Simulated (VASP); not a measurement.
# Fe in VASP: a series of runs

The runs below take Fe through single point, with PBE.

All numbers are computed with VASP 6.6.1; they aren't measurements. Logs are shortened: lines on timing, memory, paths and dates and some standing lists are left out, and cuts for length are marked.

**1. The cell of the first run**

The cell holds a slab with vacuum, 5 atoms: a = 4.004 Å, b = 4.004 Å, c = 19.269 Å, α = 90.00°, β = 90.00°, γ = 120.00°.

**2. Single point, PBE, collinear spin, ferromagnetic start**

Input file INCAR:

```
ALGO     = Normal         # electronic algorithm
DIPOL    = 0.5 0.5 0.500
EDIFF    = 1E-6           # SCF threshold, eV
EFIELD   = -0.2         
ENCUT    = 520            # plane-wave cutoff, eV
GGA      = PE             # functional
IDIPOL   = 3            
ISIF     = 2              # what is computed and relaxed
ISMEAR   = -1             # smearing method
ISPIN    = 2              # spin polarisation
LASPH    = True           # aspherical terms in the spheres
LCHARG   = True           # write CHGCAR
LDIPOL   = True         
LELF     = True           # ELF
LMAXMIX  = 4              # l up to which the mixer works
LORBIT   = 11             # projections on sites
LREAL    = False          # projectors in reciprocal space
LVACPOTAV= True         
LVHAR    = True         
LWAVE    = False          # write WAVECAR
MAGMOM   = 2.5 2.5 2.5 2.5 2.5 # initial moments
NBANDS   = 32             # bands
NELM     = 150            # most SCF steps
PREC     = Accurate       # precision mode
SIGMA    = 0.1            # smearing width, eV
```

Input file KPOINTS:

```
k-points
0
Gamma
  11 11 1
```

Input file POSCAR:

```
Fe
1.0
    4.0041382692      0.0000000000      0.0000000000
   -2.0020691346      3.4676854614      0.0000000000
    0.0000000000      0.0000000000     19.2694000000
Fe
5
Direct
    0.8333333333      0.1666666667      0.4197957769
    0.1666666667      0.8333333333      0.4611708625
    0.5000000000      0.5000000000      0.4999999792
    0.8333333333      0.1666666667      0.5388291586
    0.1666666667      0.8333333333      0.5802042228
```

Potentials or basis: VASP PAW PBE potentials, release 64 (Fe).

Run with:

```console
$ cat potpaw_PBE.64/Fe/POTCAR > POTCAR
$ mpirun -np 1 vasp_std > vasp.out
```

OUTCAR:

```text
EDIFF = 1E-6
   ENCUT = 520
   GGA = PE
   ISIF = 2
   ISMEAR = -1
   ISPIN = 2
   LASPH = True
   LORBIT = 11
   LREAL = False
   NELM = 150
   PREC = Accurate

 ion  position               nearest neighbor table
   1  0.833  0.167  0.420-   4 2.29   2 2.45   2 2.45   2 2.45   3 2.78   3 2.78   3 2.78
   2  0.167  0.833  0.461-   5 2.29   3 2.43   3 2.43   3 2.43   1 2.45   1 2.45   1 2.45   4 2.75
                             4 2.75   4 2.75
   3  0.500  0.500  0.500-   2 2.43   2 2.43   2 2.43   4 2.43   4 2.43   4 2.43   1 2.78   1 2.78
                             1 2.78   5 2.78   5 2.78   5 2.78
   4  0.833  0.167  0.539-   1 2.29   3 2.43   3 2.43   3 2.43   5 2.45   5 2.45   5 2.45   2 2.75
                             2 2.75   2 2.75
   5  0.167  0.833  0.580-   2 2.29   4 2.45   4 2.45   4 2.45   3 2.78   3 2.78   3 2.78

  LATTYP: Found a hexagonal cell.
 ALAT       =     4.0041382692
 C/A-ratio  =     4.8123712780

  Lattice vectors:

 A1 = (   4.0041382692,   0.0000000000,   0.0000000000)
 A2 = (  -2.0020691346,   3.4676854614,   0.0000000000)
 A3 = (   0.0000000000,   0.0000000000,  19.2694000000)

Analysis of symmetry for initial positions (statically):
=====================================================================
 Subroutine PRICEL returns:
 Original cell was already a primitive cell.

 Routine SETGRP: Setting up the symmetry group for a
 hexagonal supercell.

 Subroutine GETGRP returns: Found 12 space group operations
 (whereof  4 operations were pure point group operations)
 out of a pool of 24 trial point group operations.

The static configuration has the point symmetry C_2h.
 The point group associated with its full space group is D_3d.

Analysis of symmetry for dynamics (positions and initial velocities):
=====================================================================
 An external electric field (EFIELD) may reduce the allowed symmetry operations
 Subroutine PRICEL returns:
 Original cell was already a primitive cell.

 Routine SETGRP: Setting up the symmetry group for a
 hexagonal supercell.

 Subroutine GETGRP returns: Found  6 space group operations
 (whereof  2 operations were pure point group operations)
 out of a pool of 24 trial point group operations.

The dynamic configuration has the point symmetry C_1h.
 The point group associated with its full space group is C_3v.

Analysis of structural, dynamic, and magnetic symmetry:
=====================================================================
 Subroutine PRICEL returns:
 Original cell was already a primitive cell.

 Routine SETGRP: Setting up the symmetry group for a
[... 140 lines left out ...]
   NGX = 15   NGY = 15   NGZ = 71

 dipolmoment           0.000000      0.000000      0.000000 electrons x Angstroem

 number of electron      40.0000022 magnetization      13.3105221

 dipolmoment           0.000000      0.000000     -0.094515 electrons x Angstroem

 Free energy of the ion-electron system (eV)
  ---------------------------------------------------
  ext. energy  EPLUGINS =         0.00000000
  ---------------------------------------------------
  free energy    TOTEN  =       -36.77113761 eV

  energy without entropy =      -36.59808159  energy(sigma->0) =      -36.68460960

 E-fermi :  -1.7150     XC(G=0):  -3.9065

 val. band max:       -1.7175247608   @ k =   0.1818  -0.0000   0.0000
 cond. band min:      -1.7016843257   @ k =   0.4545  -0.0000   0.0000
 fundamental gap:      0.0158404351
 Fermi energy:        -1.7150409269

 spin component 1

 k-point     1 :       0.0000    0.0000    0.0000
  band No.  band energies     occupation
      1      -8.8875      1.00000
      2      -6.1573      1.00000
      3      -6.1573      1.00000
      4      -5.8247      1.00000
      5      -5.1074      1.00000
      6      -5.1074      1.00000
[... 549 lines left out ...]
     31       1.3492      0.00000
     32       1.8418      0.00000
 Fermi energy:        -1.7150409269

 spin component 2

 k-point     1 :       0.0000    0.0000    0.0000
  band No.  band energies     occupation
      1      -8.5810      1.00000
      2      -5.2070      1.00000
      3      -4.2133      1.00000
      4      -4.2133      1.00000
      5      -3.3364      1.00000
      6      -3.3364      1.00000
[... 549 lines left out ...]
     31       2.7017      0.00000
     32       2.9398      0.00000

------------------------ aborting loop because EDIFF is reached ----------------------------------------

  FORCE on cell =-STRESS in cart. coord.  units (eV):
  Direction    XX          YY          ZZ          XY          YZ          ZX
  --------------------------------------------------------------------------------------
  -------------------------------------------------------------------------------------
  Total       -0.7722497     -0.7722497     -0.0903068      0.0000000     -0.0000000     -0.0000000
  in kB       -4.6243574     -4.6243574     -0.5407717      0.0000000     -0.0000000     -0.0000000
  external PRESSURE =      -3.2631622 kB  Pullay stress =       0.0000000 kB

 VOLUME and BASIS-vectors are now :
 -----------------------------------------------------------------------------
  energy-cutoff  :      520.00
  volume of cell :      267.56
      direct lattice vectors                 reciprocal lattice vectors
     4.004138269  0.000000000  0.000000000     0.249741625  0.144188395  0.000000000
    -2.002069135  3.467685461  0.000000000     0.000000000  0.288376789  0.000000000
     0.000000000  0.000000000 19.269400000     0.000000000  0.000000000  0.051895752

 POSITION                                       TOTAL-FORCE (eV/Angst)
 -----------------------------------------------------------------------------------
      3.00310      0.57795      8.08921        -0.000000      0.000000      0.036115
     -1.00103      2.88974      8.88649        -0.000000      0.000000     -0.002653
      1.00103      1.73384      9.63470         0.000000      0.000000     -0.011256
      3.00310      0.57795     10.38291         0.000000     -0.000000     -0.022848
     -1.00103      2.88974     11.18019         0.000000     -0.000000      0.000642
 -----------------------------------------------------------------------------------
    total drift:                               -0.000000      0.000000     -0.000023

  FREE ENERGIE OF THE ION-ELECTRON SYSTEM (eV)
  ---------------------------------------------------
  free  energy   TOTEN  =       -36.7711376114 eV

  energy  without entropy=      -36.5980815862  energy(sigma->0) =      -36.68460960

 total charge

# of ion       s       p       d       tot
------------------------------------------
    1        0.468   0.294   6.217   6.978
    2        0.501   0.467   6.311   7.280
    3        0.479   0.480   6.203   7.161
    4        0.502   0.467   6.311   7.280
    5        0.467   0.292   6.217   6.976
--------------------------------------------------
tot          2.416   2.000  31.259  35.675

 magnetization (x)

# of ion       s       p       d       tot
------------------------------------------
    1        0.010   0.003   2.844   2.857
    2       -0.012  -0.023   2.351   2.317
    3       -0.008  -0.037   2.572   2.527
    4       -0.011  -0.023   2.363   2.329
    5        0.009   0.003   2.850   2.862
--------------------------------------------------
tot         -0.012  -0.076  12.980  12.892
```

OSZICAR:

```text
N       E                     dE             d eps       ncg     rms          rms(c)
DAV:   1     0.290330134700E+03    0.29033E+03   -0.15002E+04  2048   0.107E+03
DAV:   2    -0.250938947868E+02   -0.31542E+03   -0.28869E+03  2048   0.283E+02
DAV:   3    -0.407516851101E+02   -0.15658E+02   -0.14517E+02  2424   0.831E+01
[... 33 lines left out ...]
DAV:  37    -0.367711288088E+02   -0.84226E-05   -0.10820E-06  1856   0.493E-03    0.102E-03
DAV:  38    -0.367711307041E+02   -0.18953E-05   -0.29555E-07  1728   0.265E-03    0.967E-04
DAV:  39    -0.367711348704E+02   -0.41663E-05   -0.26672E-07  1696   0.218E-03    0.776E-04
DAV:  40    -0.367711370543E+02   -0.21839E-05   -0.13064E-07  1616   0.176E-03    0.751E-04
DAV:  41    -0.367711376114E+02   -0.55708E-06   -0.54508E-08  1528   0.127E-03
   1 F= -.36771138E+02 E0= -.36684610E+02  d E =-.173056E+00  mag=    13.3105
```

It took 18 min on 1 thread of Oxide Virtual Turin-like, shared host; peak memory 0.52 GiB.

What came out:

```yaml
Free_energy: -36.7711 eV
Largest_force: 0.036 eV/Å
Net_moment: 13.31 μB per cell
Site_moments: Fe +2.86, +2.32, +2.53, +2.33 (each value once) μB
Valence_electrons_inside_the_program's_atomic_spheres: Fe 6.98, 7.28, 7.16 (each value once)
```

Forces in eV/Å, atoms in the order of the input:
```
Fe   0.000  0.000  0.036
Fe   0.000  0.000 -0.003
Fe   0.000  0.000 -0.011
Fe   0.000  0.000 -0.023
Fe   0.000  0.000  0.001
```

**3. Single point, PBE, collinear spin, ferromagnetic start**

Input file INCAR:

```
PREC = Accurate ; ENCUT = 520
EDIFF = 1E-6 ; ISMEAR = -1
SIGMA = 0.1 ; LREAL = F
LASPH = T ; NELM = 150
ALGO = Normal ; ISIF = 2
LWAVE = F ; LCHARG = T
ISPIN = 2 ; MAGMOM = 2.5 2.5 2.5 2.5 2.5
LORBIT = 11 ; LMAXMIX = 4
LDIPOL = T ; IDIPOL = 3
DIPOL = 0.5 0.5 0.500 ; GGA = PE
LELF = T ; LVHAR = T
LVACPOTAV = T ; NBANDS = 32
```

Input file KPOINTS:

```
regular mesh
0
Gamma
  11 11 1
```

POSCAR is that of step 2.

Potentials or basis: VASP PAW PBE potentials, release 64 (Fe).

Run with:

```console
$ cat potpaw_PBE.64/Fe/POTCAR > POTCAR
$ mpirun -np 1 vasp_std > vasp.out
```

Wall time 15 min (1 thread of Oxide Virtual Turin-like, shared host); peak memory 0.51 GiB.

It converged, with:

- Free energy: -36.7617 eV
- Largest force: 0.019 eV/Å
- Net moment: 13.31 μB per cell
- Site moments: Fe +2.86, +2.32, +2.53 (each value once) μB
- Valence electrons inside the program's atomic spheres: Fe 6.98, 7.28, 7.16 (each value once)

Forces in eV/Å, atoms in the order of the input:
```
Fe   0.000  0.000  0.019
Fe   0.000  0.000  0.010
Fe   0.000  0.000  0.000
Fe   0.000  0.000 -0.010
Fe   0.000  0.000 -0.019
```

Levels at points of the mesh, in eV from the Fermi level:
Spin up:
| k point | band 23 | band 24 | band 25 | band 26 | band 27 | band 28 | band 29 | band 30 | band 31 | band 32 |
| --- | --- | --- | --- | --- | --- | --- | --- | --- | --- | --- |
| (0.00, 0.00, 0.00) | -1.05 | -0.80 | -0.80 | -0.23 | -0.23 | 0.61 | 3.19 | 3.74 | 4.98 | 4.99 |
Spin down:
```csv
k point,band 10,band 11,band 12,band 13,band 14,band 15,band 16,band 17
"(0.00, 0.00, 0.00)",-1.11,-0.51,-0.51,-0.32,-0.30,-0.30,0.70,1.36
```
